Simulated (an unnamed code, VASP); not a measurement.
## TlBr in VASP and in the unnamed code

```
CELL_PARAMETERS angstrom
4.00636 0.00000 0.00000
0.00000 4.00636 0.00000
0.00000 0.00000 4.00636
ATOMIC_POSITIONS crystal
Tl 0.00000 0.00000 0.00000
Br 0.50000 0.50000 0.50000
```

Change from the starting cell: volume scaled by 1.02.

Alike in both runs: task single point; functional PBE; k mesh 7 × 7 × 7; occupations fermi-dirac, width 0.05 eV; no spin polarisation.

```csv
,VASP,unnamed code
version,VASP 6.6.1,unnamed code
potentials or method,"VASP PAW PBE potentials, release 64 (Tl_d, Br), cutoff 500 eV","all-electron LAPW, scalar-relativistic"
```

The unnamed code gave:

* gap on the k mesh at the Fermi level (eV): 2.32
* least direct gap on the mesh (eV): 2.32
* pressure (GPa): 0.7

Question: Estimate VASP's values.

Answer: gap on the k mesh at the Fermi level (eV): 2.33; least direct gap on the mesh (eV): 2.33; pressure (GPa): 0.7.

The unnamed code ran all-electron here, and VASP with PAW potentials.

Neither program's run includes spin-orbit coupling.

How long it took:

- unnamed code: 12 s of wall time on 1 thread of an Intel Xeon Platinum 8259CL (Skylake/Cascade Lake), started by `dft run input.yaml --threads 1 --pin off --max-ram 3072MiB --backend cpu --events-out ev --progress --plain --runs-dir out`.

Each run was timed once on a shared host, so it is rough. A run may also have computed things that aren't shown. The unnamed code was a development build. These times show the scale of the cost.
